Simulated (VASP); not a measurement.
# BPtF6 (R-3) in VASP: single point with PBE

Aim: the single point of BPtF6 with PBE.

Everything below comes from runs of VASP 6.6.1. Logs are shortened: lines on timing, memory, paths and dates and some standing lists are left out, and cuts for length are marked.

## (1) The cell of the first run

Symmetry: R-3, No. 148, trigonal system. Conventional cell: a = 4.903 Å, b = 4.903 Å, c = 13.604 Å, α = 90.00°, β = 90.00°, γ = 120.00°. Within 2.6 Å of B (site symmetry -3) lie 6 F at 1.95 Å. Within 2.5 Å of F (site symmetry 1) lie 1 Pt at 1.89 Å and 1 B at 1.95 Å. Pt (site symmetry -3) has 6 F at 1.89 Å within 2.5 Å.

## (2) Single point, PBE

POSCAR

```
BPtF6
1.0
    4.9025950000      0.0000000000      0.0000000000
   -2.4512970000      4.2457760000      0.0000000000
   -2.4512970000      1.4152590000      4.5346510000
B F Pt
1 6 1
Direct
    0.5000000000      0.5000000000      0.5000000000
    0.2420000000      0.1180000000      0.7510000000
    0.8820000000      0.3730000000      0.7510000000
    0.6270000000      0.7580000000      0.7510000000
    0.7580000000      0.8820000000      0.2490000000
    0.1180000000      0.6270000000      0.2490000000
    0.3730000000      0.2420000000      0.2490000000
    0.0000000000      0.0000000000      0.0000000000
```

INCAR.step1

```
SYSTEM = BPtF6
PREC     = Accurate       ! precision mode
ENCUT    = 520            ! plane-wave cutoff, eV
EDIFF    = 1E-6           ! SCF threshold, eV
ISMEAR   = -1             ! smearing method
SIGMA    = 0.0476         ! smearing width, eV
LREAL    = .False.        ! projectors in reciprocal space
LASPH    = .True.         ! aspherical terms in the spheres
NELM     = 120            ! most SCF steps
ALGO     = Normal         ! electronic algorithm
ISIF     = 2              ! what is computed and relaxed
LWAVE    = .False.        ! write WAVECAR
LCHARG   = .True.         ! write CHGCAR
LMAXMIX  = 4              ! l up to which the mixer works
GGA      = PE             ! functional
NBANDS   = 38             ! bands
GGA_COMPAT= .False.      
NEDOS    = 2001           ! points of the DOS
LORBIT   = 11             ! projections on sites
```

KPOINTS.step1

```
Automatic mesh
0
Gamma
  6 6 6
  0 0 0
```

INCAR.step2

```
SYSTEM = BPtF6
PREC     = Accurate       ! precision mode
ENCUT    = 520            ! plane-wave cutoff, eV
EDIFF    = 1E-6           ! SCF threshold, eV
ISMEAR   = -5             ! smearing method
SIGMA    = 0.0476         ! smearing width, eV
LREAL    = .False.        ! projectors in reciprocal space
LASPH    = .True.         ! aspherical terms in the spheres
NELM     = 120            ! most SCF steps
ALGO     = Normal         ! electronic algorithm
ISIF     = 2              ! what is computed and relaxed
LWAVE    = .False.        ! write WAVECAR
LCHARG   = .False.        ! write CHGCAR
LMAXMIX  = 4              ! l up to which the mixer works
GGA      = PE             ! functional
LORBIT   = 10             ! projections on sites
NBANDS   = 38             ! bands
NEDOS    = 2001           ! points of the DOS
ICHARG   = 11             ! starting density
GGA_COMPAT= .False.
```

KPOINTS.step2

```
Automatic mesh
0
Gamma
  9 9 9
  0 0 0
```

Potentials or basis: VASP PAW PBE potentials, release 64 (B, F, Pt).

Launch:

```bash
cat potpaw_PBE.64/B/POTCAR potpaw_PBE.64/F/POTCAR potpaw_PBE.64/Pt/POTCAR > POTCAR
cp INCAR.step1 INCAR
cp KPOINTS.step1 KPOINTS
mpirun -np 1 vasp_std > vasp.out
cp INCAR.step2 INCAR
cp KPOINTS.step2 KPOINTS
mpirun -np 1 vasp_std > vasp.out
```

OUTCAR:

```text
SYSTEM = BPtF6
   PREC = Accurate
   ENCUT = 520
   EDIFF = 1E-6
   ISMEAR = -5
   LREAL = .False.
   LASPH = .True.
   NELM = 120
   ISIF = 2
   GGA = PE
   LORBIT = 10
   ICHARG = 11

 ion  position               nearest neighbor table
   1  0.500  0.500  0.500-   3 1.95   6 1.95   5 1.95   2 1.95   4 1.95   7 1.95
   2  0.242  0.118  0.751-   8 1.89   1 1.95
   3  0.882  0.373  0.751-   8 1.89   1 1.95
   4  0.627  0.758  0.751-   8 1.89   1 1.95
   5  0.758  0.882  0.249-   8 1.89   1 1.95
   6  0.118  0.627  0.249-   8 1.89   1 1.95
   7  0.373  0.242  0.249-   8 1.89   1 1.95
   8  0.000  0.000  0.000-   2 1.89   5 1.89   3 1.89   6 1.89   4 1.89   7 1.89

  LATTYP: Found a trigonal (rhomboedric) cell.
 ALAT       =     5.3455482580
 COS(alpha) =     0.5794300223

  Lattice vectors:

 A1 = (   0.0000000000,  -2.8305170000,   4.5346510000)
 A2 = (   2.4512980000,   1.4152590000,   4.5346510000)
 A3 = (  -2.4512970000,   1.4152590000,   4.5346510000)

Analysis of symmetry for initial positions (statically):
=====================================================================
 Subroutine PRICEL returns:
 Original cell was already a primitive cell.

 Routine SETGRP: Setting up the symmetry group for a
 trigonal (rhombohedral) supercell.

 Subroutine GETGRP returns: Found  6 space group operations
 (whereof  6 operations were pure point group operations)
 out of a pool of 12 trial point group operations.

The static configuration has the point symmetry S_6 .

Analysis of symmetry for dynamics (positions and initial velocities):
=====================================================================
 Subroutine PRICEL returns:
 Original cell was already a primitive cell.

 Routine SETGRP: Setting up the symmetry group for a
 trigonal (rhombohedral) supercell.

 Subroutine GETGRP returns: Found  6 space group operations
 (whereof  6 operations were pure point group operations)
 out of a pool of 12 trial point group operations.

The dynamic configuration has the point symmetry S_6 .

 Subroutine INISYM returns: Found  6 space group operations
 (whereof  6 operations are pure point group operations),
 and found     1 'primitive' translations

----------------------------------------------------------------------------------------

                                     Primitive cell

  volume of cell :      94.3902

  direct lattice vectors                    reciprocal lattice vectors
     4.902595000  0.000000000  0.000000000     0.203973610  0.117764078  0.073508022
    -2.451297000  4.245776000  0.000000000     0.000000000  0.235528205 -0.073508063
    -2.451297000  1.415259000  4.534651000     0.000000000  0.000000000  0.220524137

  length of vectors
     4.902595000  4.902598375  5.345547185     0.246732732  0.246732589  0.220524137

  position of ions in fractional coordinates (direct lattice)
     0.500000000  0.500000000  0.500000000
     0.242000000  0.118000000  0.751000000
     0.882000000  0.373000000  0.751000000
     0.627000000  0.758000000  0.751000000
     0.758000000  0.882000000  0.249000000
     0.118000000  0.627000000  0.249000000
     0.373000000  0.242000000  0.249000000
     0.000000000  0.000000000  0.000000000

  ion indices of the primitive-cell ions
   primitive index   ion index
                 1           1
                 2           2
                 3           3
                 4           4
                 5           5
                 6           6
                 7           7
                 8           8

----------------------------------------------------------------------------------------

 KPOINTS: Automatic mesh

Automatic generation of k-mesh.
 Grid dimensions read from file:
 generate k-points for:    9    9    9

 Generating k-lattice:

  Cartesian coordinates                     Fractional coordinates (reciprocal lattice)
     0.022663734  0.013084898  0.008167558     0.111111111 -0.000000000  0.000000000
     0.000000000  0.026169801 -0.008167563     0.000000000  0.111111111  0.000000000
     0.000000000  0.000000000  0.024502682     0.000000000  0.000000000  0.111111111

  Length of vectors
     0.027414748  0.027414732  0.024502682

  Shift w.r.t. Gamma in fractional coordinates (k-lattice)
     0.000000000  0.000000000  0.000000000

 TETIRR: Found    711 inequivalent tetrahedra from     4374

 Subroutine IBZKPT returns following result:
 ===========================================

 Found    125 irreducible k-points:

 Following reciprocal coordinates:
            Coordinates               Weight
  0.000000  0.000000  0.000000      1.000000
  0.111111 -0.000000  0.000000      6.000000
  0.222222  0.000000  0.000000      6.000000
  0.333333  0.000000  0.000000      6.000000
  0.444444  0.000000  0.000000      6.000000
  0.111111  0.111111  0.000000      6.000000
[... 16 lines left out ...]
  0.444444  0.222222  0.000000      6.000000
  0.444444  0.333333 -0.444444      6.000000
 [... further k-points ...]
   k-points           NKPTS =    125   k-points in BZ     NKDIM =    125   number of bands    NBANDS=     38
   number of dos      NEDOS =   2001   number of ions     NIONS =      8
   total plane-waves  NPLWV =  51840
   dimension x,y,z NGX =    36 NGY =   36 NGZ =   40
   dimension x,y,z NGXF=    72 NGYF=   72 NGZF=   80
   ions per type =               1   6   1
   NGX,Y,Z   is equivalent  to a cutoff of  12.21, 12.21, 12.44 a.u.
   NGXF,Y,Z  is equivalent  to a cutoff of  24.42, 24.42, 24.88 a.u.
 SYSTEM =  BPtF6
   PREC   = accura    normal or accurate (medium, high low for compatibility)
   ISTART =      0    job   : 0-new  1-cont  2-samecut
   ICHARG =     11    charge: 1-file 2-atom 10-const
   ISPIN  =      1    spin polarized calculation?
   LNONCOLLINEAR =      F non collinear calculations
   LSORBIT =      F    spin-orbit coupling
   LASPH  =      T    aspherical Exc in radial PAW
   ENCUT  =  520.0 eV  38.22 Ry    6.18 a.u.   9.12  9.12  9.94*2*pi/ulx,y,z
   NELM   =    120;   NELMIN=  2; NELMDL=  0     # of ELM steps
   EDIFF  = 0.1E-05   stopping-criterion for ELM
   LREAL  =      F    real-space projection
   EDIFFG = 0.1E-04   stopping-criterion for IOM
   NSW    =      0    number of steps for IOM
   IBRION =     -1    ionic relax: 0-MD 1-quasi-New 2-CG
   NFREE  =      0    steps in history (QN), initial steepest desc. (CG)
   ISIF   =      2    stress and relaxation
   ISYM   =      2    0-nonsym 1-usesym 2-fastsym
   POTIM  = 0.5000    time-step for ionic-motion
   TEBEG  =    0.0;   TEEND  =   0.0 temperature during run
   PSTRESS=    0.0 pullay stress
   NELECT =      55.0000    total number of electrons
   NUPDOWN=      -1.0000    fix difference up-down
   EMIN   =  10.00;   EMAX   =-10.00  energy-range for DOS
   EFERMI =   0.00;   METHOD = LEGACY
   ISMEAR =    -5;   SIGMA  =   0.05  broadening in eV -4-tet -1-fermi 0-gaus
   EFERMI_NEDOS =   21; number of points for ismear=-14 and -15
   IALGO  =     38    algorithm
   IMIX   =      4    mixing-type and parameters
     AMIX     =   0.40;   BMIX     =  1.00
     AMIX_MAG =   1.60;   BMIX_MAG =  1.00
  volume/ion in A,a.u.               =      11.80        79.62
  Fermi-wavevector in a.u.,A,eV,Ry     =   1.367372  2.583959 25.438904  1.869707
  Thomas-Fermi vector in A             =   2.493430
   LORBIT       =     10    0 simple, 1 ext, 2 COOP (PROOUT), +10 PAW based schemes
   GGA     = PE    functional components
   LHFCALC =     F    Hartree Fock is set to
   AEXX    =    0.0000 exact exchange contribution
   IVDW    =     0    specifies the selected vdW correction
   LEPSILON=     F    determine dielectric tensor
   LRPA    =     F    only Hartree local field effects (RPA)
 non-spin polarized calculation
 Fermi weights with tetrahedron method with Bloechl corrections
  energy-cutoff  :      520.00
  volume of cell :       94.39
 maximum number of plane-waves:      2560

 number of electron      54.9999998 magnetization

 Free energy of the ion-electron system (eV)
  ---------------------------------------------------
  ext. energy  EPLUGINS =         0.00000000
  ---------------------------------------------------
  free energy    TOTEN  =       -31.50586160 eV

  energy without entropy =      -31.50586160  energy(sigma->0) =      -31.50586160

 E-fermi :   2.2808     XC(G=0):  -9.8010

 val. band max:        2.2573041862   @ k =   0.2222   0.4444  -0.3333
 cond. band min:       2.2775209955   @ k =   0.0000   0.0000   0.1111
 fundamental gap:      0.0202168093
 Fermi energy:         2.2807915515

 k-point     1 :       0.0000    0.0000    0.0000
  band No.  band energies     occupation
      1     -22.8930      2.00000
      2     -22.0783      2.00000
      3     -22.0783      2.00000
      4     -21.9346      2.00000
      5     -21.8070      2.00000
      6     -21.8070      2.00000
[... 30 lines left out ...]
     37      15.0245      0.00000
     38      15.1966      0.00000

 k-point     2 :       0.1111   -0.0000    0.0000
  band No.  band energies     occupation
      1     -22.8647      2.00000
      2     -22.1011      2.00000
      3     -22.0912      2.00000
      4     -21.9166      2.00000
      5     -21.8309      2.00000
      6     -21.7971      2.00000
[... 30 lines left out ...]
     37      14.7665      0.00000
     38      15.0835      0.00000
[... 859 lines left out ...]
     37      13.6903      0.00000
     38      14.6154      0.00000

 k-point    24 :       0.4444    0.3333   -0.4444
  band No.  band energies     occupation
      1     -22.4940      2.00000
      2     -22.3033      2.00000
      3     -22.1717      2.00000
      4     -22.0204      2.00000
      5     -21.8624      2.00000
      6     -21.7877      2.00000
[... 30 lines left out ...]
     37      14.0444      0.00000
     38      14.6005      0.00000

 [... further k-points ...]
[... 5 lines left out ...]
  --------------------------------------------------------------------------------------
  -------------------------------------------------------------------------------------
  Total        6.1537190      6.1537311      5.9080968     -0.0000379      0.0000004      0.0000004
  in kB      104.4530869    104.4532928    100.2839010     -0.0006429      0.0000074      0.0000074
  external PRESSURE =     103.0634269 kB  Pullay stress =       0.0000000 kB

 VOLUME and BASIS-vectors are now :
 -----------------------------------------------------------------------------
  energy-cutoff  :      520.00
  volume of cell :       94.39
      direct lattice vectors                 reciprocal lattice vectors
     4.902595000  0.000000000  0.000000000     0.203973610  0.117764078  0.073508022
    -2.451297000  4.245776000  0.000000000     0.000000000  0.235528205 -0.073508063
    -2.451297000  1.415259000  4.534651000     0.000000000  0.000000000  0.220524137

 POSITION                                       TOTAL-FORCE (eV/Angst)
 -----------------------------------------------------------------------------------
      0.00000      2.83052      2.26733        -0.000000     -0.000000      0.000000
     -0.94375      1.56386      3.40552         2.882530      1.021236     -2.347446
      1.56883      2.64653      3.40552        -2.325680      1.985729     -2.347446
     -0.62508      4.28116      3.40552        -0.556850     -3.006965     -2.347446
      0.94375      4.09717      1.12913        -2.882530     -1.021236      2.347446
     -1.56883      3.01450      1.12913         2.325680     -1.985729      2.347446
      0.62508      1.37988      1.12913         0.556850      3.006965      2.347446
      0.00000      0.00000      0.00000        -0.000000      0.000000      0.000000
 -----------------------------------------------------------------------------------
    total drift:                               -0.000000      0.000000      0.000000

  FREE ENERGIE OF THE ION-ELECTRON SYSTEM (eV)
  ---------------------------------------------------
  free  energy   TOTEN  =       -31.5058615993 eV

  energy  without entropy=      -31.5058615993  energy(sigma->0) =      -31.50586160

 total charge

# of ion       s       p       d       tot
------------------------------------------
    1        0.686   0.454   0.000   1.140
    2        1.745   4.316   0.000   6.061
    3        1.745   4.316   0.000   6.061
    4        1.745   4.316   0.000   6.061
    5        1.745   4.316   0.000   6.061
    6        1.745   4.316   0.000   6.061
    7        1.745   4.316   0.000   6.061
    8        0.623   0.914   8.017   9.554
--------------------------------------------------
tot         11.782  27.261   8.017  47.060
```

It took 9.5 min on 1 thread of Intel Xeon 8259CL, shared host; peak memory 0.48 GiB.

What came out:

* Valence electrons inside the program's atomic spheres: B 1.14; F 6.06; Pt 9.55

Caveat: spin-orbit coupling is left out, which moves the levels of the heavy elements; an odd number of electrons without spin polarisation forces a metal; a magnetic or distorted state may lie lower.
